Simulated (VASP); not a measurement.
# Co (Fm-3m) in VASP: notebook, part 2 of 2

VASP 6.6.1.

**3. Relaxation of cell and atoms, PBE**

This run uses another cell than the first one, of 11.07 Å³/atom.

The input, INCAR:

```
SYSTEM = Co
ALGO     = Normal         ! electronic algorithm
EDIFF    = 1E-7           ! SCF threshold, eV
EDIFFG   = -0.01          ! ionic threshold
ENCUT    = 690            ! plane-wave cutoff, eV
GGA      = PE             ! functional
GGA_COMPAT= .FALSE.      
IBRION   = 2              ! ionic algorithm
ISIF     = 3              ! what is computed and relaxed
ISMEAR   = -1             ! smearing method
LASPH    = .TRUE.         ! aspherical terms in the spheres
LCHARG   = .FALSE.        ! write CHGCAR
LREAL    = .FALSE.        ! projectors in reciprocal space
LWAVE    = .FALSE.        ! write WAVECAR
NELM     = 120            ! most SCF steps
NELMIN   = 4            
NSW      = 80             ! ionic steps
PREC     = Accurate       ! precision mode
SIGMA    = 0.1            ! smearing width, eV
```

The input, KPOINTS:

```
k-points
0
G
  15 15 15
  0 0 0
```

The input, POSCAR:

```
Co
1.0
    0.0000000000      1.7691019796      1.7691019796
    1.7691019796      0.0000000000      1.7691019796
    1.7691019796      1.7691019796      0.0000000000
Co
1
Direct
    0.0000000000      0.0000000000      0.0000000000
```

Potentials or basis: VASP PAW PBE potentials, release 64 (Co_sv).

On the command line:

```
> cat potpaw_PBE.64/Co_sv/POTCAR > POTCAR
> mpirun -np 1 vasp_std > vasp.out
```

OUTCAR:

```text
SYSTEM = Co
   EDIFF = 1E-7
   EDIFFG = -0.01
   ENCUT = 690
   GGA = PE
   IBRION = 2
   ISIF = 3
   ISMEAR = -1
   LASPH = .TRUE.
   LREAL = .FALSE.
   NELM = 120
   NELMIN = 4
   NSW = 80
   PREC = Accurate

 ion  position               nearest neighbor table
   1  0.000  0.000  0.000-

  LATTYP: Found a face centered cubic cell.
 ALAT       =     3.5382039592

  Lattice vectors:

 A1 = (   0.0000000000,   1.7691019796,   1.7691019796)
 A2 = (   1.7691019796,   0.0000000000,   1.7691019796)
 A3 = (   1.7691019796,   1.7691019796,   0.0000000000)

Analysis of symmetry for initial positions (statically):
=====================================================================
 Subroutine PRICEL returns:
[... 295 lines left out ...]
      2     -45.4338      2.00000
      3     -45.4338      2.00000
      4     -45.4338      2.00000
      5       3.5486      2.00000
      6      10.8175      2.00000
      7      10.8175      2.00000
      8      10.8175      2.00000
      9      12.1805      1.99288
     10      12.1805      1.99288
     11      36.0605      0.00000
     12      41.0393      0.00000
[... 331 lines left out ...]
 k-point    24 :       0.2000    0.1333    0.0000
  band No.  band energies     occupation
      1     -82.3674      2.00000
      2     -45.5455      2.00000
      3     -45.4704      2.00000
      4     -45.4671      2.00000
      5       5.1219      2.00000
      6      10.2021      2.00000
      7      11.2415      2.00000
      8      11.2902      2.00000
      9      11.7365      1.99992
     10      12.4031      1.93593
     11      33.3116      0.00000
     12      35.8151      0.00000

 [... further k-points ...]

------------------------ aborting loop because EDIFF is reached ----------------------------------------

  FORCE on cell =-STRESS in cart. coord.  units (eV):
  Direction    XX          YY          ZZ          XY          YZ          ZX
  --------------------------------------------------------------------------------------
  -------------------------------------------------------------------------------------
  Total       -0.0003724     -0.0003724     -0.0003724     -0.0000000      0.0000000     -0.0000000
  in kB       -0.0579034     -0.0579034     -0.0579034     -0.0000000      0.0000000     -0.0000000
  external PRESSURE =      -0.0579034 kB  Pullay stress =       0.0000000 kB
[... 16 lines left out ...]
  FREE ENERGIE OF THE ION-ELECTRON SYSTEM (eV)
  ---------------------------------------------------
  free  energy   TOTEN  =        -6.9665893936 eV

  energy  without entropy=       -6.8924318991  energy(sigma->0) =       -6.92951065

 reached required accuracy - stopping structural energy minimisation
```

OSZICAR:

```text
N       E                     dE             d eps       ncg     rms          rms(c)
DAV:   1     0.190874747595E+03    0.19087E+03   -0.11232E+04  3300   0.447E+03
DAV:   2     0.241248492807E+00   -0.19063E+03   -0.18201E+03  3828   0.827E+02
DAV:   3    -0.809432894302E+01   -0.83356E+01   -0.80563E+01  3436   0.154E+02
DAV:   4    -0.829403230732E+01   -0.19970E+00   -0.19941E+00  4004   0.242E+01
[... 36 lines left out ...]
DAV:   3    -0.696660572303E+01    0.50990E-03   -0.15358E-03  3064   0.160E+00    0.402E-02
DAV:   4    -0.696658980173E+01    0.15921E-04   -0.22730E-05  3564   0.102E-01    0.461E-03
DAV:   5    -0.696658962306E+01    0.17867E-06   -0.67726E-07  4156   0.287E-02    0.164E-03
DAV:   6    -0.696658941280E+01    0.21026E-06   -0.18218E-08  1764   0.423E-03    0.176E-04
DAV:   7    -0.696658939362E+01    0.19186E-07   -0.50512E-09  1532   0.201E-03
   4 F= -.69665894E+01 E0= -.69295106E+01  d E =-.409525E-01
```

CONTCAR:

```text
Co
   1.00000000000000
     0.0000000000000000    1.7271466700357201    1.7271466700357201
     1.7271466700357201    0.0000000000000000    1.7271466700357201
     1.7271466700357201    1.7271466700357201    0.0000000000000000
  Co
     1
Direct
     0.0000000000000000    0.0000000000000000    0.0000000000000000

  0.00000000E+00  0.00000000E+00  0.00000000E+00
```

It took 25 s on 1 thread of Intel Xeon 6975P-C (Granite Rapids), shared host; peak memory 0.15 GiB.

Results:

```
Free energy                           : -6.9666 eV
Relaxed volume                        : 10.30 Å³/atom
Relaxed cell                          : a = 2.443 Å, b = 2.443 Å, c = 2.443 Å, α = 60.00°, β = 60.00°, γ = 60.00°
Space group after relaxing (to 0.1 Å) : Fm-3m (No. 225)
Energy gained by relaxing             : 41.0 meV/atom
Ionic steps                           : 4
Pressure after relaxing               : 0.0 GPa
Band gap on the k mesh                : zero (an odd number of electrons rules out a gap without spin polarisation)
```

Step by step:
```tsv
step	energy change (eV)	largest force (eV/Å)	pressure (GPa)	volume (Å³)
1	0.0000	0.0000	-15.95	11.07
2	0.0351	0.0000	29.38	9.40
3	-0.0409	0.0000	-0.40	10.32
4	-0.0410	0.0000	-0.01	10.30
```

Final structure:
```cif
data_structure
_symmetry_space_group_name_H-M 'P 1'
_symmetry_Int_Tables_number 1
_cell_length_a 2.4426
_cell_length_b 2.4426
_cell_length_c 2.4426
_cell_angle_alpha 60.000
_cell_angle_beta 60.000
_cell_angle_gamma 60.000
_cell_volume 10.30
loop_
_atom_site_label
_atom_site_type_symbol
_atom_site_fract_x
_atom_site_fract_y
_atom_site_fract_z
_atom_site_occupancy
Co1 Co 0.00000 0.00000 0.00000 1
```

Levels at points of the mesh, in eV from the Fermi level:
```csv
k point,band 5,band 6,band 7,band 8,band 9,band 10,band 11,band 12
"(0.00, 0.00, 0.00)",-9.20,-1.93,-1.93,-1.93,-0.56,-0.56,23.32,28.30
```

Caveat: the run has no spin polarisation. Spin polarisation is off, so any magnetic state and its effect on volume and gap are missing.
